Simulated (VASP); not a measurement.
# AcSb (P-6m2) in VASP: further runs

The runs below take AcSb through single point, relaxation of shape and atoms at fixed volume, with PBE.

Everything below comes from runs of VASP 6.6.1. Logs are shortened: lines on timing, memory, paths and dates and some standing lists are left out, and cuts for length are marked.

## 1. The cell of the first run

It takes space group P-6m2 (No. 187, hexagonal). Conventional cell: a = 4.637 Å, b = 4.637 Å, c = 4.259 Å, α = 90.00°, β = 90.00°, γ = 120.00°. Within 4.7 Å of Ac (site symmetry -6m2) lie 6 Sb at 3.42 Å and 8 Ac at 4.26 to 4.64 Å. Within 4.7 Å of Sb (site symmetry -6m2) lie 6 Ac at 3.42 Å and 8 Sb at 4.26 to 4.64 Å.

## 2. Single point, PBE

INCAR

```
PREC = Accurate
ENCUT = 520
EDIFF = 1E-6
ISMEAR = 0
SIGMA = 0.05
LREAL = False
LASPH = True
NELM = 100
ALGO = Normal
ISIF = 2
LWAVE = False
LCHARG = True
GGA = PE
LELF = True
LVHAR = True
NBANDS = 15
```

KPOINTS

```
regular mesh
0
Gamma
  8 8 8
```

POSCAR

```
AcSb
1.0
    4.6365598244     -0.0000000001      0.0000000000
   -2.3182799121      4.0153785942      0.0000000000
    0.0000000000      0.0000000000      4.2593649804
Ac Sb
1 1
Direct
    0.0000000000      0.0000000000      0.0000000000
    0.6666666667      0.3333333333      0.5000000000
```

Potentials or basis: VASP PAW PBE potentials, release 64 (Ac, Sb).

Started as:

```sh
> cat potpaw_PBE.64/Ac/POTCAR potpaw_PBE.64/Sb/POTCAR > POTCAR
> mpirun -np 1 vasp_std > vasp.out
```

OUTCAR:

```text
PREC = Accurate
   ENCUT = 520
   EDIFF = 1E-6
   ISMEAR = 0
   LREAL = False
   LASPH = True
   NELM = 100
   ISIF = 2
   GGA = PE

 ion  position               nearest neighbor table
   1  0.000  0.000  0.000-   2 3.42   2 3.42   2 3.42   2 3.42   2 3.42   2 3.42
   2  0.667  0.333  0.500-   1 3.42   1 3.42   1 3.42   1 3.42   1 3.42   1 3.42

  LATTYP: Found a hexagonal cell.
 ALAT       =     4.6365598244
 C/A-ratio  =     0.9186476918

  Lattice vectors:

 A1 = (   4.6365598244,  -0.0000000001,   0.0000000000)
 A2 = (  -2.3182799121,   4.0153785942,   0.0000000000)
 A3 = (   0.0000000000,   0.0000000000,   4.2593649804)

Analysis of symmetry for initial positions (statically):
=====================================================================
 Subroutine PRICEL returns:
 Original cell was already a primitive cell.

 Routine SETGRP: Setting up the symmetry group for a
 hexagonal supercell.

 Subroutine GETGRP returns: Found 12 space group operations
 (whereof 12 operations were pure point group operations)
 out of a pool of 24 trial point group operations.

The static configuration has the point symmetry D_3h.

Analysis of symmetry for dynamics (positions and initial velocities):
=====================================================================
 Subroutine PRICEL returns:
 Original cell was already a primitive cell.

 Routine SETGRP: Setting up the symmetry group for a
 hexagonal supercell.

 Subroutine GETGRP returns: Found 12 space group operations
 (whereof 12 operations were pure point group operations)
 out of a pool of 24 trial point group operations.

The dynamic configuration has the point symmetry D_3h.

 Subroutine INISYM returns: Found 12 space group operations
 (whereof 12 operations are pure point group operations),
 and found     1 'primitive' translations

----------------------------------------------------------------------------------------

                                     Primitive cell

  volume of cell :      79.2989

  direct lattice vectors                    reciprocal lattice vectors
     4.636559824 -0.000000000  0.000000000     0.215677148  0.124521260  0.000000000
    -2.318279912  4.015378594  0.000000000     0.000000000  0.249042519  0.000000000
     0.000000000  0.000000000  4.259364980     0.000000000  0.000000000  0.234776781

  length of vectors
     4.636559824  4.636559824  4.259364980     0.249042519  0.249042519  0.234776781
[... 85 lines left out ...]
   IBRION =     -1    ionic relax: 0-MD 1-quasi-New 2-CG
   NFREE  =      0    steps in history (QN), initial steepest desc. (CG)
   ISIF   =      2    stress and relaxation
   ISYM   =      2    0-nonsym 1-usesym 2-fastsym
   POTIM  = 0.5000    time-step for ionic-motion
   TEBEG  =    0.0;   TEEND  =   0.0 temperature during run
   PSTRESS=    0.0 pullay stress
   NELECT =      16.0000    total number of electrons
   NUPDOWN=      -1.0000    fix difference up-down
   EMIN   =  10.00;   EMAX   =-10.00  energy-range for DOS
[... 5 lines left out ...]
     AMIX     =   0.40;   BMIX     =  1.00
     AMIX_MAG =   1.60;   BMIX_MAG =  1.00
  volume/ion in A,a.u.               =      39.65       267.57
  Fermi-wavevector in a.u.,A,eV,Ry     =   0.960194  1.814504 12.544203  0.921973
  Thomas-Fermi vector in A             =   2.089457
   LORBIT       =      0    0 simple, 1 ext, 2 COOP (PROOUT), +10 PAW based schemes
   GGA     = PE    functional components
   LHFCALC =     F    Hartree Fock is set to
   AEXX    =    0.0000 exact exchange contribution
   IVDW    =     0    specifies the selected vdW correction
   LEPSILON=     F    determine dielectric tensor
   LRPA    =     F    only Hartree local field effects (RPA)
 non-spin polarized calculation
 Gauss-broadening in eV      SIGMA  =   0.05
  energy-cutoff  :      520.00
  volume of cell :       79.30
 maximum number of plane-waves:      2164
 NGX is ok and might be reduce to    36
   NGX = 17   NGY = 17   NGZ = 15

 number of electron      16.0000000 magnetization

 Free energy of the ion-electron system (eV)
  ---------------------------------------------------
  ext. energy  EPLUGINS =         0.00000000
  ---------------------------------------------------
  free energy    TOTEN  =       -10.21392164 eV

  energy without entropy =      -10.21359529  energy(sigma->0) =      -10.21375846

 E-fermi :   5.6218     XC(G=0):  -9.0572

 val. band max:        5.5838857810   @ k =   0.1250   0.0000   0.0000
 cond. band min:       5.6421066640   @ k =   0.5000   0.0000   0.0000
 fundamental gap:      0.0582208830
 Fermi energy:         5.6218349894

 k-point     1 :       0.0000    0.0000    0.0000
  band No.  band energies     occupation
      1     -29.8700      2.00000
      2      -9.5356      2.00000
      3      -9.5356      2.00000
      4      -9.3941      2.00000
      5      -3.3950      2.00000
      6       4.6629      2.00000
      7       4.6629      2.00000
      8       5.4398      2.00000
      9       5.9877      0.00000
     10       7.1246      0.00000
     11       9.0410      0.00000
     12       9.0410      0.00000
     13       9.3249      0.00000
     14       9.3249      0.00000
[... 401 lines left out ...]
      2      -9.7911      2.00000
      3      -9.5815      2.00000
      4      -9.5696      2.00000
      5      -2.4566      2.00000
      6       2.9883      2.00000
      7       4.2772      2.00000
      8       4.6792      2.00000
      9       6.5224      0.00000
     10       8.0319      0.00000
     11       8.5475      0.00000
     12       9.4922      0.00000
     13      10.3253      0.00000
     14      10.3922      0.00000
     15      10.6139      0.00000

 [... further k-points ...]

------------------------ aborting loop because EDIFF is reached ----------------------------------------

  FORCE on cell =-STRESS in cart. coord.  units (eV):
  Direction    XX          YY          ZZ          XY          YZ          ZX
  --------------------------------------------------------------------------------------
  -------------------------------------------------------------------------------------
  Total        0.0315926      0.0315926     -0.0317737      0.0000000     -0.0000000      0.0000000
  in kB        0.6383064      0.6383064     -0.6419654      0.0000000     -0.0000000      0.0000000
  external PRESSURE =       0.2115491 kB  Pullay stress =       0.0000000 kB

 VOLUME and BASIS-vectors are now :
 -----------------------------------------------------------------------------
  energy-cutoff  :      520.00
  volume of cell :       79.30
      direct lattice vectors                 reciprocal lattice vectors
     4.636559824 -0.000000000  0.000000000     0.215677148  0.124521260  0.000000000
    -2.318279912  4.015378594  0.000000000     0.000000000  0.249042519  0.000000000
     0.000000000  0.000000000  4.259364980     0.000000000  0.000000000  0.234776781

 POSITION                                       TOTAL-FORCE (eV/Angst)
 -----------------------------------------------------------------------------------
      0.00000      0.00000      0.00000         0.000000      0.000000      0.000000
      2.31828      1.33846      2.12968        -0.000000      0.000000      0.000000
 -----------------------------------------------------------------------------------
    total drift:                               -0.000000      0.000000     -0.000000

  FREE ENERGIE OF THE ION-ELECTRON SYSTEM (eV)
  ---------------------------------------------------
  free  energy   TOTEN  =       -10.2139216363 eV

  energy  without entropy=      -10.2135952913  energy(sigma->0) =      -10.21375846
```

Wall time 32 s (1 thread of Intel Xeon Platinum 8488C (Sapphire Rapids), shared host); peak memory 0.24 GiB.

What came out:

```yaml
Free_energy: -10.2139 eV
Pressure: 0.0 GPa
Band_gap_on_the_k_mesh: 0.06 eV (least direct gap 0.20 eV)
```

Stress tensor (GPa, compression positive):
```
 0.06  0.00  0.00
 0.00  0.06  0.00
 0.00  0.00 -0.06
```

Caveat: spin-orbit coupling is left out, which moves the levels of the heavy elements. A k mesh can miss the band edges.

## 3. Relaxation of shape and atoms at fixed volume, PBE

INCAR

```
SYSTEM = AcSb
PREC = Accurate ; ENCUT = 600
EDIFF = 1E-6 ; ISMEAR = 0
SIGMA = 0.05 ; LREAL = .False.
LASPH = .True. ; NELM = 100
ALGO = Normal ; ISIF = 4
LWAVE = .False. ; LCHARG = .False.
GGA = PE ; IBRION = 2
NSW = 60 ; EDIFFG = -0.01
```

KPOINTS

```
regular mesh
0
Gamma
  8 8 8
  0 0 0
```

POSCAR is that of step 2.

Potentials or basis: VASP PAW PBE potentials, release 64 (Ac, Sb).

Started as:

```sh
> cat potpaw_PBE.64/Ac/POTCAR potpaw_PBE.64/Sb/POTCAR > POTCAR
> mpirun -np 1 vasp_std > vasp.out
```

Run time: 49 s. Hardware: 1 thread of Intel Xeon Platinum 8488C (Sapphire Rapids), shared host; peak memory 0.29 GiB.

The run converged. Its results:

```
Free energy               : -10.2139 eV
Energy gained by relaxing : 0.0 meV/atom
Ionic steps               : 2
Pressure after relaxing   : 0.0 GPa
Band gap on the k mesh    : 0.06 eV (least direct gap 0.20 eV)
```

Final structure:
```xyz
2
Lattice="4.6389 0.0000 0.0000 -2.3194 4.0174 0.0000 0.0000 0.0000 4.2551" Properties=species:S:1:pos:R:3 pbc="T T T"
Ac    0.0000    0.0000    0.0000
Sb    2.3194    1.3391    2.1276
```

Levels at points of the mesh, in eV from the valence-band top:
```csv
k point,band 5,band 6,band 7,band 8,band 9,band 10,band 11,band 12
"(0.00, 0.00, 0.00)",-8.98,-0.93,-0.93,-0.14,0.41,1.54,3.45,3.45
"(0.50, 0.00, 0.00)",-7.99,-3.05,-0.64,-0.30,0.06,3.29,3.41,3.88
"(0.00, 0.00, 0.50)",-7.64,-3.70,-0.55,-0.55,1.60,1.60,2.70,2.70
"(0.50, 0.00, 0.50)",-8.03,-2.39,-1.67,-1.46,1.26,3.24,4.10,4.40
```

Caveat: spin-orbit coupling is left out, which moves the levels of the heavy elements. A k mesh can miss the band edges.
